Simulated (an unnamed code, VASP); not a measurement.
Two plane-wave programs on BaTiO3

The input INCAR:

```
PREC = Accurate ; ENCUT = 520
EDIFF = 1E-7 ; ISMEAR = 0
SIGMA = 0.02 ; LREAL = False
LASPH = True ; NELM = 60
ALGO = Normal ; ISIF = 2
LWAVE = False ; LCHARG = True
GGA = PE ; LELF = True
LVHAR = True ; NBANDS = 28
```

File KPOINTS:

```
regular mesh
0
Gamma
  8 8 8
```

File POSCAR:

```
BaTiO3
1.0
    4.0192509343      0.0000000000      0.0000000000
    0.0000000000      4.0192509343      0.0000000000
    0.0000000000      0.0000000000      4.0594434436
Ba Ti O
1 1 3
Direct
    0.5000000000      0.5000000000      0.5000000000
    0.0000000000      0.0000000000      0.0000000000
    0.5000000000      0.0000000000      0.0000000000
    0.0000000000      0.5000000000      0.0000000000
    0.0000000000      0.0000000000      0.5000000000
```

Input for the unnamed code:

```yaml
crystal:
  lattice:
    - [4.0192509343, 0.0, 0.0]
    - [0.0, 4.0192509343, 0.0]
    - [0.0, 0.0, 4.0594434436]
  atoms:
    - { symbol: Ba, position: [0.5, 0.5, 0.5] }
    - { symbol: Ti, position: [0.0, 0.0, 0.0] }
    - { symbol: O, position: [0.5, 0.0, 0.0] }
    - { symbol: O, position: [0.0, 0.5, 0.0] }
    - { symbol: O, position: [0.0, 0.0, 0.5] }
basis:
  ecutwfc: 420
kpoints:
  mp_grid: { grid: [8, 8, 8] }
hamiltonian:
  xc: pbe
scf:
  occupations: { method: gaussian, width: 0.02 }
output:
  forces: true
  stress: true
  eigenvalues: true
```

Change from the starting cell: strain along c alone, the other axes held, atoms relaxed: +1.0 %.

Alike in both runs: task single point; functional PBE; k mesh 8 × 8 × 8; occupations gaussian, width 0.02 eV; no spin polarisation.

|  | VASP | unnamed code |
| --- | --- | --- |
| version | VASP 6.6.1 | unnamed code |
| potentials or method | VASP PAW PBE potentials, release 64 (Ba_sv, Ti_sv, O) | scalar-relativistic, plane waves, PAW |
| plane-wave cutoff (eV) | 520 | 420 |
| valence electrons in the cell | 40 | 40 |

VASP gave:

```
gap on the k mesh at the Fermi level (eV)                     : 1.68
least direct gap on the mesh (eV)                             : 1.86
pressure (GPa)                                                : 0.1
traceless stress, the component that is largest in VASP (GPa) : -1.16
```

What did the unnamed code give for the same quantities?

gap on the k mesh at the Fermi level (eV): 1.74; least direct gap on the mesh (eV): 1.88; pressure (GPa): -1.6; traceless stress, the component that is largest in VASP (GPa): -1.12.

Neither program's run includes spin-orbit coupling.

How long it took:

|  | unnamed code | VASP |
| --- | --- | --- |
| wall time | 6.1 s | not given |
| run on | 1 thread | 1 core |
| processor | Arm Neoverse V2 | AMD EPYC 9R14 (Zen 4) |
| launch command | `dft run input.yaml --threads 1 --pin off --max-ram 2560MiB --backend cpu --events-out ev --progress --plain --runs-dir out` | `mpirun -np 1 vasp_std > vasp.out` |

Each time is that of a single run on a host shared with other jobs, which can slow it. A run may also have computed things that aren't shown. The unnamed code was a development build. These times show the scale of the cost.
